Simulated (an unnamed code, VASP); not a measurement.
## Two plane-wave programs on SrTiO3

```
Sr Ti O
1.0
     3.93631    0.00000    0.00000
     0.00000    3.93631    0.00000
     0.00000    0.00000    3.93631
Sr Ti O
1 1 3
Cartesian
  1.9682 1.9682 1.9682
  0.0000 0.0000 0.0000
  0.0000 0.0000 1.9682
  0.0000 1.9682 0.0000
  1.9682 0.0000 0.0000
```

Change from the starting cell: species swapped into the CaTiO3 type (Cmmm, No. 65).

Alike in both runs: functional PBE; k mesh 8 × 8 × 8; occupations gaussian, width 0.02 eV; no spin polarisation.

The unnamed code relaxed the structure, and its values are those at the end. VASP's run is a single point on that final structure, the one shown.

```csv
,VASP,unnamed code
version,VASP 6.6.1,unnamed code
potentials or method,"VASP PAW PBE potentials, release 64 (Sr_sv, Ti_sv, O)","scalar-relativistic, plane waves, PAW"
plane-wave cutoff (eV),520,420
valence electrons in the cell,40,40
```

|  | VASP | unnamed code | unnamed code less VASP |
| --- | --- | --- | --- |
| gap on the k mesh at the Fermi level (eV) | 1.81 | 1.84 | +0.031 |
| least direct gap on the mesh (eV) | 2.18 | 2.20 | +0.021 |
| pressure (GPa) | 0.6 | 0.0 | -0.62 |

Run times:

- unnamed code: 12 s of wall time on 1 thread of an Arm Neoverse V1, started by `dft run input.yaml --threads 1 --pin off --max-ram 2560MiB --backend cpu --events-out ev --progress --plain --runs-dir out`.

Each time is that of a single run on a shared host, so it is rough. The unnamed code's time covers its whole relaxation, of 3 steps. The unnamed code was a development build. These times show the scale of the cost.
